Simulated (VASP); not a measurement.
BaO: single point with PBE

Crystal: BaO.

```xyz
2
Lattice="0.0000 2.7719 2.7719 2.7719 0.0000 2.7719 2.7719 2.7719 0.0000" Properties=species:S:1:pos:R:3 pbc="T T T"
Ba    0.0000    0.0000    0.0000
O     2.7719    2.7719    2.7719
```

| Item | Value |
| --- | --- |
| Program | VASP 6.6.1 |
| Task | single point |
| Functional | PBE |
| Potentials or basis | VASP PAW PBE potentials, release 64 (Ba_sv, O) |
| Cutoff | 600 eV |
| k mesh | 8 × 8 × 8 |
| Occupations | gaussian, width 0.01 eV |
| Spin | no spin polarisation |
| Dipole correction | no |
| Further INCAR settings | ALGO = Normal; EDIFF = 1e-06; NBANDS = 15 |

| Quantity | Value |
| --- | --- |
| Pressure | 2.8 GPa |
| Band gap on the k mesh | 1.98 eV, direct |

Levels at points of the mesh, in eV from the valence-band top:
```tsv
k point	band 4	band 5	band 6	band 7	band 8	band 9	band 10	band 11	band 12	band 13
(0.00, 0.00, 0.00)	-10.43	-10.43	-0.34	-0.34	-0.34	3.53	4.68	4.68	4.68	6.94
(0.50, 0.00, 0.00)	-10.55	-10.55	-1.99	-1.46	-1.46	4.92	7.15	7.15	8.17	10.47
(0.50, 0.50, 0.00)	-11.01	-11.01	-0.15	-0.15	0.00	1.98	5.96	8.88	9.38	9.71
```

Run time: 16 s on 1 thread of AMD EPYC 7R43 64-Core Processor (Zen 3), on a shared host, peak memory 0.15 GiB.

Caveat: spin-orbit coupling is left out, which moves the levels of the heavy elements. A hybrid or GW would open this gap; PBE tends to underestimate it.
